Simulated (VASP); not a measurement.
Here is a VASP 6.6.1 calculation.

INCAR

```
SYSTEM = Al2Ru3
ALGO = Normal
EDIFF = 1E-6
ENCUT = 500
GGA = PE
GGA_COMPAT = .False.
ISIF = 2
ISMEAR = 0
LASPH = .True.
LCHARG = .True.
LELF = .True.
LREAL = .False.
LVHAR = .True.
LWAVE = .False.
NBANDS = 32
NELM = 120
PREC = Accurate
SIGMA = 0.1
```

File KPOINTS:

```
k-points
0
Gamma
  6 6 4
  0 0 0
```

POSCAR

```
Al2Ru3
1.0
    4.1032271233      0.0000000000      0.0000000000
   -2.0516135617      3.5534989263      0.0000000000
    0.0000000000      0.0000000000      5.1398617892
Al Ru
2 3
Direct
    0.3333333333      0.6666666667      0.1522722283
    0.6666666667      0.3333333333      0.8477277717
    0.3333333333      0.6666666667      0.6359591638
    0.0000000000      0.0000000000      0.0000000000
    0.6666666667      0.3333333333      0.3640408362
```

Potentials or basis: VASP PAW PBE potentials, release 64 (Al, Ru_pv).

Command:

```bash
$ cat potpaw_PBE.64/Al/POTCAR potpaw_PBE.64/Ru_pv/POTCAR > POTCAR
$ mpirun -np 1 vasp_std > vasp.out
```

Task: Predict the pressure.

Result: 0.0 GPa.

Task: Estimate the largest force.

Result: 0.031 eV/Å.

Task: Predict the band gap on the k mesh.

Result: Zero (bands 24 and 25 overlap by 0.60 eV).

Forces in eV/Å, atoms in the order of the input:
```
Al   0.000  0.000 -0.031
Al   0.000  0.000  0.031
Ru   0.000  0.000 -0.019
Ru   0.000  0.000  0.000
Ru   0.000  0.000  0.019
```

The PBE single point behind this (5 atoms in its input) needed 79 s on one MPI rank of Intel Xeon 8259CL. The host was shared, so the time is rough.
